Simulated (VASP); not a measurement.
# SiW3 (Fmmm) in VASP: further runs

The runs below take SiW3 through single point, with PBE.

Program: VASP 6.6.1. These are calculated values, not measurements. Logs are shortened: lines on timing, memory, paths and dates and some standing lists are left out, and cuts for length are marked.

## 1. The cell of the first run

It takes space group Fmmm (No. 69, orthorhombic). The conventional cell has a = 5.208 Å, b = 7.291 Å, c = 7.438 Å, α = 90.00°, β = 90.00°, γ = 90.00°. Within 3.4 Å of Si (site symmetry mmm) lie 6 W at 2.60 Å. Within 3.4 Å of W (site symmetry 2/m) lie 4 W at 2.60 Å and 2 Si at 2.60 Å. Within 3.4 Å of W (site symmetry mmm) lie 2 Si at 2.60 Å and 4 W at 2.60 Å.

## 2. Single point, PBE (strain -0.0200 x Voigt [0, 0, 0, 1, 0, 0])

INCAR reads:

```
ALGO = Fast
EDIFF = 1E-6
ENCUT = 520
GGA = PE
ISIF = 2
ISMEAR = 0
LASPH = T
LCHARG = F
LREAL = F
LWAVE = F
NBANDS = 31
NELM = 100
PREC = Accurate
SIGMA = 0.15
```

KPOINTS reads:

```
k-points
0
Gamma
  14 14 14
```

POSCAR reads:

```
SiW3
1.0
   -2.6037661906      2.5777285287      2.5777285287
    2.6037661906     -2.6298038525      2.6298038525
    2.6037661906      2.6298038525     -2.6298038525
Si W
1 3
Direct
    0.0000000000      0.0000000000      0.0000000000
    0.5000000000      0.5000000000      0.0000000000
    0.5000000000      0.0000000000      0.5000000000
    0.0000000000      0.5000000000      0.5000000000
```

Potentials or basis: VASP PAW PBE potentials, release 64 (Si, W_sv).

On the command line:

```sh
$ cat potpaw_PBE.64/Si/POTCAR potpaw_PBE.64/W_sv/POTCAR > POTCAR
$ mpirun -np 1 vasp_std > vasp.out
```

OUTCAR:

```text
EDIFF = 1E-6
   ENCUT = 520
   GGA = PE
   ISIF = 2
   ISMEAR = 0
   LASPH = T
   LREAL = F
   NELM = 100
   PREC = Accurate

 ion  position               nearest neighbor table
   1  0.000  0.000  0.000-   4 2.60   4 2.60   2 2.60   3 2.60   3 2.60   2 2.60
   2  0.500  0.500  0.000-   3 2.60   3 2.60   4 2.60   1 2.60   4 2.60   1 2.60
   3  0.500  0.000  0.500-   2 2.60   2 2.60   4 2.60   1 2.60   1 2.60   4 2.60
   4  0.000  0.500  0.500-   1 2.60   1 2.60   3 2.60   2 2.60   2 2.60   3 2.60

  LATTYP: Found a face centered orthorhombic cell.
 ALAT       =     5.2075323812
 B/A-ratio  =     1.4000714268
 C/A-ratio  =     1.4283556980

  Lattice vectors:

 A1 = (   0.0000000000,  -0.0520753238,   5.2075323812)
 A2 = (   2.6037661906,  -2.6298038525,   2.6298038525)
 A3 = (   2.6037661906,   2.5777285287,   2.5777285287)

Analysis of symmetry for initial positions (statically):
=====================================================================
 Subroutine PRICEL returns:
 Original cell was already a primitive cell.

 Routine SETGRP: Setting up the symmetry group for a
 face centered orthorhombic supercell.

 Subroutine GETGRP returns: Found  8 space group operations
 (whereof  8 operations were pure point group operations)
 out of a pool of  8 trial point group operations.

The static configuration has the point symmetry D_2h.

Analysis of symmetry for dynamics (positions and initial velocities):
=====================================================================
 Subroutine PRICEL returns:
 Original cell was already a primitive cell.

 Routine SETGRP: Setting up the symmetry group for a
 face centered orthorhombic supercell.

 Subroutine GETGRP returns: Found  8 space group operations
 (whereof  8 operations were pure point group operations)
 out of a pool of  8 trial point group operations.

The dynamic configuration has the point symmetry D_2h.

 Subroutine INISYM returns: Found  8 space group operations
 (whereof  8 operations are pure point group operations),
 and found     1 'primitive' translations

----------------------------------------------------------------------------------------

                                     Primitive cell

  volume of cell :      70.6029

  direct lattice vectors                    reciprocal lattice vectors
    -2.603766191  2.577728529  2.577728529     0.000000000  0.193969223  0.193969223
     2.603766191 -2.629803852  2.629803852     0.192029531  0.001920487  0.192048736
     2.603766191  2.629803852 -2.629803852     0.192029531  0.192048736  0.001920487

  length of vectors
     4.479840076  4.539970813  4.539970813     0.274313906  0.271591137  0.271591137

  position of ions in fractional coordinates (direct lattice)
     0.000000000  0.000000000  0.000000000
     0.500000000  0.500000000  1.000000000
     0.500000000  0.000000000  0.500000000
     0.000000000  0.500000000  0.500000000

  ion indices of the primitive-cell ions
   primitive index   ion index
                 1           1
                 2           2
                 3           3
                 4           4

----------------------------------------------------------------------------------------

 KPOINTS: k-points

Automatic generation of k-mesh.
 Grid dimensions read from file:
 generate k-points for:   14   14   14

 Generating k-lattice:

  Cartesian coordinates                     Fractional coordinates (reciprocal lattice)
     0.000000000  0.013854945  0.013854945     0.071428571  0.000000000  0.000000000
     0.013716395  0.000137178  0.013717767     0.000000000  0.071428571  0.000000000
     0.013716395  0.013717767  0.000137178     0.000000000 -0.000000000  0.071428571

  Length of vectors
     0.019593850  0.019399367  0.019399367

  Shift w.r.t. Gamma in fractional coordinates (k-lattice)
     0.000000000  0.000000000  0.000000000

 Subroutine IBZKPT returns following result:
 ===========================================

 Found    428 irreducible k-points:

 Following reciprocal coordinates:
            Coordinates               Weight
  0.000000  0.000000  0.000000      1.000000
  0.071429  0.000000  0.000000      2.000000
  0.142857  0.000000  0.000000      2.000000
  0.214286  0.000000  0.000000      2.000000
  0.285714  0.000000  0.000000      2.000000
  0.357143  0.000000  0.000000      2.000000
[... 16 lines left out ...]
 -0.071429  0.142857  0.000000      4.000000
 -0.000000  0.214286  0.000000      8.000000
 [... further k-points ...]
   k-points           NKPTS =    428   k-points in BZ     NKDIM =    428   number of bands    NBANDS=     31
   number of dos      NEDOS =    301   number of ions     NIONS =      4
   total plane-waves  NPLWV =  46656
   dimension x,y,z NGX =    36 NGY =   36 NGZ =   36
   dimension x,y,z NGXF=    72 NGYF=   72 NGZF=   72
   ions per type =               1   3
   NGX,Y,Z   is equivalent  to a cutoff of  13.36, 13.18, 13.18 a.u.
   NGXF,Y,Z  is equivalent  to a cutoff of  26.72, 26.37, 26.37 a.u.
 SYSTEM =  unknown system
   PREC   = accura    normal or accurate (medium, high low for compatibility)
   ISTART =      0    job   : 0-new  1-cont  2-samecut
   ICHARG =      2    charge: 1-file 2-atom 10-const
   ISPIN  =      1    spin polarized calculation?
   LNONCOLLINEAR =      F non collinear calculations
   LSORBIT =      F    spin-orbit coupling
   LASPH  =      T    aspherical Exc in radial PAW
   ENCUT  =  520.0 eV  38.22 Ry    6.18 a.u.   8.33  8.44  8.44*2*pi/ulx,y,z
   NELM   =    100;   NELMIN=  2; NELMDL= -5     # of ELM steps
   EDIFF  = 0.1E-05   stopping-criterion for ELM
   LREAL  =      F    real-space projection
   EDIFFG = 0.1E-04   stopping-criterion for IOM
   NSW    =      0    number of steps for IOM
   IBRION =     -1    ionic relax: 0-MD 1-quasi-New 2-CG
   NFREE  =      0    steps in history (QN), initial steepest desc. (CG)
   ISIF   =      2    stress and relaxation
   ISYM   =      2    0-nonsym 1-usesym 2-fastsym
   POTIM  = 0.5000    time-step for ionic-motion
   TEBEG  =    0.0;   TEEND  =   0.0 temperature during run
   PSTRESS=    0.0 pullay stress
   NELECT =      46.0000    total number of electrons
   NUPDOWN=      -1.0000    fix difference up-down
   EMIN   =  10.00;   EMAX   =-10.00  energy-range for DOS
   EFERMI =   0.00;   METHOD = LEGACY
   ISMEAR =     0;   SIGMA  =   0.15  broadening in eV -4-tet -1-fermi 0-gaus
   EFERMI_NEDOS =   21; number of points for ismear=-14 and -15
   IALGO  =     68    algorithm
   IMIX   =      4    mixing-type and parameters
     AMIX     =   0.40;   BMIX     =  1.00
     AMIX_MAG =   1.60;   BMIX_MAG =  1.00
  volume/ion in A,a.u.               =      17.65       119.11
  Fermi-wavevector in a.u.,A,eV,Ry     =   1.419232  2.681959 27.405104  2.014218
  Thomas-Fermi vector in A             =   2.540274
   LORBIT       =      0    0 simple, 1 ext, 2 COOP (PROOUT), +10 PAW based schemes
   GGA     = PE    functional components
   LHFCALC =     F    Hartree Fock is set to
   AEXX    =    0.0000 exact exchange contribution
   IVDW    =     0    specifies the selected vdW correction
   LEPSILON=     F    determine dielectric tensor
   LRPA    =     F    only Hartree local field effects (RPA)
 non-spin polarized calculation
 RMM-DIIS sequential band-by-band and
 Gauss-broadening in eV      SIGMA  =   0.15
  energy-cutoff  :      520.00
  volume of cell :       70.60
 maximum number of plane-waves:      1920
 NGX is ok and might be reduce to    36

 number of electron      46.0000004 magnetization

 Free energy of the ion-electron system (eV)
  ---------------------------------------------------
  ext. energy  EPLUGINS =         0.00000000
  ---------------------------------------------------
  free energy    TOTEN  =       -38.91979419 eV

  energy without entropy =      -38.86422324  energy(sigma->0) =      -38.89200872

 E-fermi :   9.1000     XC(G=0): -12.2659

 val. band max:        9.0996810365   @ k =   0.2857   0.1429   0.0000
 cond. band min:       9.1005181649   @ k =   0.2143   0.4286  -0.0000
 fundamental gap:      0.0008371283
 Fermi energy:         9.0999561484

 k-point     1 :       0.0000    0.0000    0.0000
  band No.  band energies     occupation
      1     -64.9092      2.00000
      2     -64.7464      2.00000
      3     -64.7432      2.00000
      4     -29.6803      2.00000
      5     -29.6756      2.00000
      6     -29.6694      2.00000
[... 23 lines left out ...]
     30      12.8643      0.00000
     31      14.3793      0.00000

 k-point     2 :       0.0714    0.0000    0.0000
  band No.  band energies     occupation
      1     -64.9073      2.00000
      2     -64.7482      2.00000
      3     -64.7433      2.00000
      4     -29.6759      2.00000
      5     -29.6641      2.00000
      6     -29.6546      2.00000
[... 23 lines left out ...]
     30      12.7734      0.00000
     31      14.1518      0.00000

 k-point     3 :       0.1429    0.0000    0.0000
  band No.  band energies     occupation
      1     -64.9018      2.00000
      2     -64.7536      2.00000
      3     -64.7434      2.00000
      4     -29.6767      2.00000
      5     -29.6165      2.00000
      6     -29.6108      2.00000
[... 23 lines left out ...]
     30      12.5864      0.00000
     31      13.6271      0.00000

 k-point     4 :       0.2143    0.0000    0.0000
  band No.  band energies     occupation
      1     -64.8931      2.00000
      2     -64.7622      2.00000
      3     -64.7436      2.00000
      4     -29.6778      2.00000
      5     -29.5397      2.00000
      6     -29.5396      2.00000
[... 23 lines left out ...]
     30      12.3675      0.00000
     31      13.1667      0.00000

 k-point     5 :       0.2857    0.0000    0.0000
  band No.  band energies     occupation
      1     -64.8819      2.00000
      2     -64.7734      2.00000
      3     -64.7439      2.00000
      4     -29.6792      2.00000
      5     -29.4450      2.00000
      6     -29.4374      2.00000
[... 23 lines left out ...]
     30      12.2703      0.00000
     31      12.3437      0.00000
[... 542 lines left out ...]
     30      12.0549      0.00000
     31      12.9095      0.00000

 k-point    22 :       0.4286    0.1429    0.0000
  band No.  band energies     occupation
      1     -64.8467      2.00000
      2     -64.8079      2.00000
      3     -64.7449      2.00000
      4     -29.6214      2.00000
      5     -29.2451      2.00000
      6     -29.2123      2.00000
[... 23 lines left out ...]
     30      12.0135      0.00000
     31      12.9506      0.00000

 k-point    23 :      -0.0714    0.1429    0.0000
  band No.  band energies     occupation
      1     -64.9038      2.00000
      2     -64.7487      2.00000
      3     -64.7465      2.00000
      4     -29.6654      2.00000
      5     -29.6544      2.00000
      6     -29.6139      2.00000
[... 23 lines left out ...]
     30      12.6509      0.00000
     31      13.6621      0.00000

 k-point    24 :      -0.0000    0.2143    0.0000
  band No.  band energies     occupation
      1     -64.8934      2.00000
      2     -64.7598      2.00000
      3     -64.7458      2.00000
      4     -29.6770      2.00000
      5     -29.5434      2.00000
      6     -29.5364      2.00000
[... 23 lines left out ...]
     30      12.3836      0.00000
     31      13.0700      0.00000

 [... further k-points ...]

------------------------ aborting loop because EDIFF is reached ----------------------------------------

  FORCE on cell =-STRESS in cart. coord.  units (eV):
  Direction    XX          YY          ZZ          XY          YZ          ZX
  --------------------------------------------------------------------------------------
  -------------------------------------------------------------------------------------
  Total        0.1458521      0.1439548      0.1439548      0.0000000     -0.8170112      0.0000000
  in kB        3.3097915      3.2667371      3.2667371      0.0000000    -18.5402709      0.0000000
  external PRESSURE =       3.2810886 kB  Pullay stress =       0.0000000 kB

 VOLUME and BASIS-vectors are now :
 -----------------------------------------------------------------------------
  energy-cutoff  :      520.00
  volume of cell :       70.60
      direct lattice vectors                 reciprocal lattice vectors
    -2.603766191  2.577728529  2.577728529     0.000000000  0.193969223  0.193969223
     2.603766191 -2.629803852  2.629803852     0.192029531  0.001920487  0.192048736
     2.603766191  2.629803852 -2.629803852     0.192029531  0.192048736  0.001920487

 POSITION                                       TOTAL-FORCE (eV/Angst)
 -----------------------------------------------------------------------------------
      0.00000      0.00000      0.00000         0.000000     -0.000000      0.000000
      0.00000     -0.02604      2.60377        -0.000000      0.000000     -0.000000
      0.00000      2.60377     -0.02604         0.000000     -0.000000      0.000000
      2.60377      0.00000      0.00000         0.000000     -0.000000      0.000000
 -----------------------------------------------------------------------------------
    total drift:                                0.000000      0.000000     -0.000000

  FREE ENERGIE OF THE ION-ELECTRON SYSTEM (eV)
  ---------------------------------------------------
  free  energy   TOTEN  =       -38.9197941938 eV

  energy  without entropy=      -38.8642232429  energy(sigma->0) =      -38.89200872
```

Wall time 8.3 min (1 thread of Intel Xeon 6975P-C (Granite Rapids), shared host); peak memory 0.77 GiB.

Results:

- Free energy: -38.9198 eV
- Pressure: 0.3 GPa
- Band gap on the k mesh: zero (bands 23 and 24 overlap by 1.74 eV)

Stress tensor (GPa, compression positive):
```
 0.33  0.00  0.00
 0.00  0.33 -1.85
 0.00 -1.85  0.33
```

Levels at points of the mesh, in eV from the Fermi level:
```
           k point  band 21  band 22  band 23  band 24  band 25  band 26
(0.00, 0.00, 0.00)    -0.34    -0.28     0.41     0.42     1.91     1.95
(0.50, 0.00, 0.00)    -1.13    -0.41    -0.39    -0.38    -0.16     0.90
(0.00, 0.50, 0.00)    -1.06    -0.47    -0.42    -0.38    -0.18     0.76
(0.00, 0.50, 0.50)    -1.00    -0.55    -0.43    -0.36    -0.23     0.63
(0.50, 0.50, 0.50)    -2.75    -2.73     0.00     0.01     1.12     1.16
```

Caveat: the cell differs from its parent crystal (strain -0.0200 x Voigt [0, 0, 0, 1, 0, 0]); spin-orbit coupling is left out, which moves the levels of the heavy elements.

## 3. Single point, PBE (strain +0.0100 x Voigt [0, 0, 0, 1, 0, 0])

INCAR reads:

```
SYSTEM = SiW3
PREC = Accurate ; ENCUT = 520
EDIFF = 1E-7 ; ISMEAR = 0
SIGMA = 0.15 ; LREAL = .False.
LASPH = .True. ; NELM = 80
ALGO = Fast ; ISIF = 2
LWAVE = .False. ; LCHARG = .True.
GGA = PE ; LELF = .True.
LVHAR = .True. ; NBANDS = 31
```

KPOINTS reads:

```
Automatic mesh
0
Gamma
  14 14 14
  0 0 0
```

POSCAR reads:

```
SiW3
1.0
   -2.6037661906      2.6167850216      2.6167850216
    2.6037661906     -2.5907473596      2.5907473596
    2.6037661906      2.5907473596     -2.5907473596
Si W
1 3
Direct
    0.0000000000      0.0000000000      0.0000000000
    0.5000000000      0.5000000000      0.0000000000
    0.5000000000      0.0000000000      0.5000000000
    0.0000000000      0.5000000000      0.5000000000
```

Potentials or basis: VASP PAW PBE potentials, release 64 (Si, W_sv).

On the command line:

```sh
$ cat potpaw_PBE.64/Si/POTCAR potpaw_PBE.64/W_sv/POTCAR > POTCAR
$ mpirun -np 1 vasp_std > vasp.out
```

It took 8.6 min on 1 thread of Intel Xeon 6975P-C (Granite Rapids), shared host; peak memory 0.77 GiB.

The run converged. Its results:

```
Free energy            : -38.9136 eV
Pressure               : 0.4 GPa
Band gap on the k mesh : zero (bands 23 and 24 overlap by 1.76 eV)
```

Stress tensor (GPa, compression positive):
```
0.36 0.00 0.00
0.00 0.35 0.93
0.00 0.93 0.35
```

Levels at points of the mesh, in eV from the Fermi level:
| k point | band 20 | band 21 | band 22 | band 23 | band 24 | band 25 | band 26 | band 27 |
| --- | --- | --- | --- | --- | --- | --- | --- | --- |
| (0.00, 0.00, 0.00) | -0.37 | -0.34 | -0.31 | 0.42 | 0.42 | 1.92 | 1.94 | 1.95 |
| (0.50, 0.00, 0.00) | -1.69 | -1.04 | -0.51 | -0.42 | -0.37 | -0.21 | 0.69 | 1.82 |
| (0.00, 0.50, 0.00) | -1.71 | -1.07 | -0.47 | -0.41 | -0.39 | -0.19 | 0.75 | 1.76 |
| (0.00, 0.50, 0.50) | -1.72 | -1.10 | -0.43 | -0.40 | -0.40 | -0.18 | 0.82 | 1.70 |
| (0.50, 0.50, 0.50) | -2.75 | -2.74 | -2.74 | 0.01 | 0.01 | 1.13 | 1.14 | 1.15 |

Caveat: the cell differs from its parent crystal (strain +0.0100 x Voigt [0, 0, 0, 1, 0, 0]); spin-orbit coupling is left out, which moves the levels of the heavy elements.
